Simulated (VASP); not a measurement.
# MgS (F-43m) in VASP: single point with r2SCAN+rVV10

Aim: the single point of MgS with r2SCAN+rVV10.

Everything below comes from runs of VASP 6.6.1. Logs are shortened: lines on timing, memory, paths and dates and some standing lists are left out, and cuts for length are marked.

**1. The cell of the first run**

The structure is cubic, space group F-43m (No. 216). Conventional cell: a = 5.648 Å, b = 5.648 Å, c = 5.648 Å, α = 90.00°, β = 90.00°, γ = 90.00°. Within 3.2 Å of Mg (site symmetry -43m) lie 4 S at 2.45 Å. S (site symmetry -43m) has 4 Mg at 2.45 Å within 3.2 Å.

**2. Single point, r2SCAN+rVV10**

POSCAR reads:

```
MgS
1.0
    0.0000000000      2.8241877627      2.8241877627
    2.8241877627      0.0000000000      2.8241877627
    2.8241877627      2.8241877627      0.0000000000
Mg S
1 1
Direct
    0.0000000000      0.0000000000      0.0000000000
    0.2500000000      0.2500000000      0.2500000000
```

INCAR.step1 reads:

```
PREC = Accurate
ENCUT = 660
ISMEAR = -1
SIGMA = 0.03
LREAL = False
LASPH = True
NELM = 120
NBANDS = 11
GGA = PE
ALGO = Normal
EDIFF = 1E-5
LWAVE = True
LCHARG = False
GGA_COMPAT = False
```

INCAR.step2 reads:

```
PREC = Accurate
ENCUT = 660
EDIFF = 1E-6
ISMEAR = -1
SIGMA = 0.03
LREAL = False
LASPH = True
NELM = 120
ALGO = Normal
ISIF = 2
LWAVE = False
LCHARG = False
METAGGA = R2SCAN
LMIXTAU = True
LUSE_VDW = True
IVDW_NL = 2
BPARAM = 11.95
CPARAM = 0.0093
NBANDS = 11
ISTART = 1
GGA_COMPAT = False
```

KPOINTS reads:

```
Automatic mesh
0
Gamma
  8 8 8
```

Potentials or basis: VASP PAW PBE potentials, release 64 (Mg, S).

On the command line:

```
$ cat potpaw_PBE.64/Mg/POTCAR potpaw_PBE.64/S/POTCAR > POTCAR
$ cp INCAR.step1 INCAR
$ mpirun -np 1 vasp_std > vasp.out
$ cp INCAR.step2 INCAR
$ mpirun -np 1 vasp_std > vasp.out
```

OUTCAR:

```text
PREC = Accurate
   ENCUT = 660
   EDIFF = 1E-6
   ISMEAR = -1
   LREAL = False
   LASPH = True
   NELM = 120
   ISIF = 2
   METAGGA = R2SCAN
   IVDW_NL = 2
   BPARAM = 11.95
   ISTART = 1

 ion  position               nearest neighbor table
   1  0.000  0.000  0.000-   2 2.45   2 2.45   2 2.45   2 2.45
   2  0.250  0.250  0.250-   1 2.45   1 2.45   1 2.45   1 2.45

  LATTYP: Found a face centered cubic cell.
 ALAT       =     5.6483755254

  Lattice vectors:

 A1 = (   0.0000000000,   2.8241877627,   2.8241877627)
 A2 = (   2.8241877627,   0.0000000000,   2.8241877627)
 A3 = (   2.8241877627,   2.8241877627,   0.0000000000)

Analysis of symmetry for initial positions (statically):
=====================================================================
 Subroutine PRICEL returns:
 Original cell was already a primitive cell.

 Routine SETGRP: Setting up the symmetry group for a
 face centered cubic supercell.

 Subroutine GETGRP returns: Found 24 space group operations
 (whereof 24 operations were pure point group operations)
 out of a pool of 48 trial point group operations.

The static configuration has the point symmetry T_d .

Analysis of symmetry for dynamics (positions and initial velocities):
=====================================================================
 Subroutine PRICEL returns:
 Original cell was already a primitive cell.

 Routine SETGRP: Setting up the symmetry group for a
 face centered cubic supercell.

 Subroutine GETGRP returns: Found 24 space group operations
 (whereof 24 operations were pure point group operations)
 out of a pool of 48 trial point group operations.

The dynamic configuration has the point symmetry T_d .

 Subroutine INISYM returns: Found 24 space group operations
 (whereof 24 operations are pure point group operations),
 and found     1 'primitive' translations

----------------------------------------------------------------------------------------

                                     Primitive cell

  volume of cell :      45.0516

  direct lattice vectors                    reciprocal lattice vectors
     0.000000000  2.824187763  2.824187763    -0.177042053  0.177042053  0.177042053
     2.824187763  0.000000000  2.824187763     0.177042053 -0.177042053  0.177042053
     2.824187763  2.824187763  0.000000000     0.177042053  0.177042053 -0.177042053

  length of vectors
     3.994004637  3.994004637  3.994004637     0.306645831  0.306645831  0.306645831

  position of ions in fractional coordinates (direct lattice)
     0.000000000  0.000000000  0.000000000
     0.250000000  0.250000000  0.250000000

  ion indices of the primitive-cell ions
   primitive index   ion index
                 1           1
                 2           2

----------------------------------------------------------------------------------------

 KPOINTS: Automatic mesh

Automatic generation of k-mesh.
 Grid dimensions read from file:
 generate k-points for:    8    8    8

 Generating k-lattice:

  Cartesian coordinates                     Fractional coordinates (reciprocal lattice)
    -0.022130257  0.022130257  0.022130257     0.125000000  0.000000000  0.000000000
     0.022130257 -0.022130257  0.022130257     0.000000000  0.125000000  0.000000000
     0.022130257  0.022130257 -0.022130257     0.000000000  0.000000000  0.125000000

  Length of vectors
     0.038330729  0.038330729  0.038330729

  Shift w.r.t. Gamma in fractional coordinates (k-lattice)
     0.000000000  0.000000000  0.000000000

 Subroutine IBZKPT returns following result:
 ===========================================

 Found     29 irreducible k-points:

 Following reciprocal coordinates:
            Coordinates               Weight
  0.000000  0.000000  0.000000      1.000000
  0.125000  0.000000  0.000000      8.000000
  0.250000  0.000000  0.000000      8.000000
  0.375000  0.000000  0.000000      8.000000
  0.500000  0.000000  0.000000      4.000000
  0.125000  0.125000  0.000000      6.000000
[... 16 lines left out ...]
  0.500000  0.250000  0.125000     48.000000
 -0.375000  0.250000  0.125000     24.000000
 [... further k-points ...]
   k-points           NKPTS =     29   k-points in BZ     NKDIM =     29   number of bands    NBANDS=     11
   number of dos      NEDOS =    301   number of ions     NIONS =      2
   total plane-waves  NPLWV =  46656
   dimension x,y,z NGX =    36 NGY =   36 NGZ =   36
   dimension x,y,z NGXF=    72 NGYF=   72 NGZF=   72
   ions per type =               1   1
   NGX,Y,Z   is equivalent  to a cutoff of  14.98, 14.98, 14.98 a.u.
   NGXF,Y,Z  is equivalent  to a cutoff of  29.97, 29.97, 29.97 a.u.
 SYSTEM =  unknown system
   PREC   = accura    normal or accurate (medium, high low for compatibility)
   ISTART =      1    job   : 0-new  1-cont  2-samecut
   ICHARG =      0    charge: 1-file 2-atom 10-const
   ISPIN  =      1    spin polarized calculation?
   LNONCOLLINEAR =      F non collinear calculations
   LSORBIT =      F    spin-orbit coupling
   LASPH  =      T    aspherical Exc in radial PAW
   ENCUT  =  660.0 eV  48.51 Ry    6.96 a.u.   8.37  8.37  8.37*2*pi/ulx,y,z
   NELM   =    120;   NELMIN=  2; NELMDL=  0     # of ELM steps
   EDIFF  = 0.1E-05   stopping-criterion for ELM
   LREAL  =      F    real-space projection
   EDIFFG = 0.1E-04   stopping-criterion for IOM
   NSW    =      0    number of steps for IOM
   IBRION =     -1    ionic relax: 0-MD 1-quasi-New 2-CG
   NFREE  =      0    steps in history (QN), initial steepest desc. (CG)
   ISIF   =      2    stress and relaxation
   ISYM   =      2    0-nonsym 1-usesym 2-fastsym
   POTIM  = 0.5000    time-step for ionic-motion
   TEBEG  =    0.0;   TEEND  =   0.0 temperature during run
   PSTRESS=    0.0 pullay stress
   NELECT =       8.0000    total number of electrons
   NUPDOWN=      -1.0000    fix difference up-down
   EMIN   =  10.00;   EMAX   =-10.00  energy-range for DOS
   EFERMI =   0.00;   METHOD = LEGACY
   ISMEAR =    -1;   SIGMA  =   0.03  broadening in eV -4-tet -1-fermi 0-gaus
   EFERMI_NEDOS =   21; number of points for ismear=-14 and -15
   IALGO  =     38    algorithm
   IMIX   =      4    mixing-type and parameters
     AMIX     =   0.40;   BMIX     =  1.00
     AMIX_MAG =   1.60;   BMIX_MAG =  1.00
  volume/ion in A,a.u.               =      22.53       152.01
  Fermi-wavevector in a.u.,A,eV,Ry     =   0.920170  1.738869 11.520220  0.846712
  Thomas-Fermi vector in A             =   2.045445
   LORBIT       =      0    0 simple, 1 ext, 2 COOP (PROOUT), +10 PAW based schemes
   METAGGA = R2SCAN    functional components
   LHFCALC =     F    Hartree Fock is set to
   AEXX    =    0.0000 exact exchange contribution
   IVDW_NL    =     2    kernel type
   BPARAM     =11.9500
   IVDW    =     0    specifies the selected vdW correction
   LEPSILON=     F    determine dielectric tensor
   LRPA    =     F    only Hartree local field effects (RPA)
 non-spin polarized calculation
  energy-cutoff  :      660.00
  volume of cell :       45.05
 maximum number of plane-waves:      1759
 NGX is ok and might be reduce to    36

 number of electron       8.0000000 magnetization

 Free energy of the ion-electron system (eV)
  ---------------------------------------------------
  ext. energy  EPLUGINS =         0.00000000
  ---------------------------------------------------
  free energy    TOTEN  =       -15.16856896 eV

  energy without entropy =      -15.16856896  energy(sigma->0) =      -15.16856896

 E-fermi :   1.4959     XC(G=0):  -8.8605

 val. band max:        0.8063903926   @ k =   0.0000   0.0000   0.0000
 cond. band min:       4.9041961796   @ k =   0.0000   0.0000   0.0000
 fundamental gap:      4.0978057870
 Fermi energy:         1.4959222093

 k-point     1 :       0.0000    0.0000    0.0000
  band No.  band energies     occupation
      1     -10.9633      2.00000
      2       0.8064      2.00000
      3       0.8064      2.00000
      4       0.8064      2.00000
      5       4.9042      0.00000
      6       9.3938      0.00000
      7       9.3938      0.00000
      8       9.3938      0.00000
      9      12.2611      0.00000
     10      12.2611      0.00000
     11      15.4908      0.00000

 k-point     2 :       0.1250    0.0000    0.0000
  band No.  band energies     occupation
      1     -10.8721      2.00000
      2       0.1373      2.00000
      3       0.7522      2.00000
      4       0.7522      2.00000
      5       5.5540      0.00000
      6       9.2126      0.00000
      7       9.5790      0.00000
      8       9.5790      0.00000
      9      11.7881      0.00000
     10      11.7881      0.00000
     11      14.6812      0.00000

 k-point     3 :       0.2500    0.0000    0.0000
  band No.  band energies     occupation
      1     -10.6358      2.00000
      2      -1.0595      2.00000
      3       0.6294      2.00000
      4       0.6294      2.00000
      5       6.4242      0.00000
      6       9.2581      0.00000
      7       9.5823      0.00000
      8       9.5823      0.00000
      9      11.8788      0.00000
     10      11.8788      0.00000
     11      13.7936      0.00000

 k-point     4 :       0.3750    0.0000    0.0000
  band No.  band energies     occupation
      1     -10.3719      2.00000
      2      -2.0213      2.00000
      3       0.5165      2.00000
      4       0.5165      2.00000
      5       6.6070      0.00000
      6       9.1782      0.00000
      7       9.1782      0.00000
      8       9.8095      0.00000
      9      13.2577      0.00000
     10      13.2577      0.00000
     11      13.8748      0.00000

 k-point     5 :       0.5000    0.0000    0.0000
  band No.  band energies     occupation
      1     -10.2523      2.00000
      2      -2.3878      2.00000
      3       0.4722      2.00000
      4       0.4722      2.00000
      5       6.5769      0.00000
      6       8.9930      0.00000
      7       8.9930      0.00000
      8      10.0278      0.00000
      9      14.6234      0.00000
     10      14.6971      0.00000
     11      14.6971      0.00000
[... 211 lines left out ...]
 k-point    21 :       0.5000    0.5000    0.0000
  band No.  band energies     occupation
      1     -10.0217      2.00000
      2      -2.0474      2.00000
      3      -0.2578      2.00000
      4      -0.2578      2.00000
      5       5.0475      0.00000
      6       7.0353      0.00000
      7      12.9620      0.00000
      8      14.0891      0.00000
      9      14.0891      0.00000
     10      15.4716      0.00000
     11      15.4727      0.00000

 k-point    22 :       0.3750    0.2500    0.1250
  band No.  band energies     occupation
      1     -10.4529      2.00000
      2      -1.2660      2.00000
      3      -0.0548      2.00000
      4       0.4228      2.00000
      5       7.0697      0.00000
      6       8.4352      0.00000
      7       8.9687      0.00000
      8      10.6965      0.00000
      9      11.2121      0.00000
     10      13.9588      0.00000
     11      16.0261      0.00000

 k-point    23 :       0.5000    0.2500    0.1250
  band No.  band energies     occupation
      1     -10.2338      2.00000
      2      -1.7910      2.00000
      3      -0.4065      2.00000
      4       0.2423      2.00000
      5       7.2889      0.00000
      6       8.2147      0.00000
      7       9.3780      0.00000
      8      10.5041      0.00000
      9      12.4296      0.00000
     10      15.2256      0.00000
     11      15.6403      0.00000

 k-point    24 :      -0.3750    0.2500    0.1250
  band No.  band energies     occupation
      1     -10.1365      2.00000
      2      -2.0189      2.00000
      3      -0.5091      2.00000
      4       0.1444      2.00000
      5       7.3415      0.00000
      6       7.9314      0.00000
      7      10.2695      0.00000
      8      10.2869      0.00000
      9      13.0250      0.00000
     10      14.4623      0.00000
     11      15.8490      0.00000

 [... further k-points ...]

------------------------ aborting loop because EDIFF is reached ----------------------------------------

  FORCE on cell =-STRESS in cart. coord.  units (eV):
  Direction    XX          YY          ZZ          XY          YZ          ZX
  --------------------------------------------------------------------------------------
  -------------------------------------------------------------------------------------
  Total       -0.0776568     -0.0776568     -0.0776568      0.0000000      0.0000000      0.0000000
  in kB       -2.7617188     -2.7617188     -2.7617188      0.0000000      0.0000000      0.0000000
  external PRESSURE =      -2.7617188 kB  Pullay stress =       0.0000000 kB

 VOLUME and BASIS-vectors are now :
 -----------------------------------------------------------------------------
  energy-cutoff  :      660.00
  volume of cell :       45.05
      direct lattice vectors                 reciprocal lattice vectors
     0.000000000  2.824187763  2.824187763    -0.177042053  0.177042053  0.177042053
     2.824187763  0.000000000  2.824187763     0.177042053 -0.177042053  0.177042053
     2.824187763  2.824187763  0.000000000     0.177042053  0.177042053 -0.177042053

 POSITION                                       TOTAL-FORCE (eV/Angst)
 -----------------------------------------------------------------------------------
      0.00000      0.00000      0.00000        -0.000000     -0.000000     -0.000000
      1.41209      1.41209      1.41209         0.000000      0.000000      0.000000
 -----------------------------------------------------------------------------------
    total drift:                               -0.000000     -0.000000      0.000000

  FREE ENERGIE OF THE ION-ELECTRON SYSTEM (eV)
  ---------------------------------------------------
  free  energy   TOTEN  =       -15.1685689552 eV

  energy  without entropy=      -15.1685689552  energy(sigma->0) =      -15.16856896
```

It took 6.1 min on 1 thread of Intel Xeon 8481C, shared host; peak memory 0.39 GiB.

Results:

* Free energy: -15.1686 eV
* Pressure: -0.3 GPa
* Band gap on the k mesh: 4.10 eV

Levels at points of the mesh, in eV from the valence-band top:
| k point | band 1 | band 2 | band 3 | band 4 | band 5 | band 6 | band 7 | band 8 | band 9 |
| --- | --- | --- | --- | --- | --- | --- | --- | --- | --- |
| (0.00, 0.00, 0.00) | -11.77 | 0.00 | 0.00 | 0.00 | 4.10 | 8.59 | 8.59 | 8.59 | 11.45 |
| (0.50, 0.00, 0.00) | -11.06 | -3.19 | -0.33 | -0.33 | 5.77 | 8.19 | 8.19 | 9.22 | 13.82 |
| (0.50, 0.50, 0.00) | -10.83 | -2.85 | -1.06 | -1.06 | 4.24 | 6.23 | 12.16 | 13.28 | 13.28 |

Caveat: the structure was generated, so it needn't be the stable form of MgS; the PAW data sets were made with another functional, which shifts forces and pressure a little.
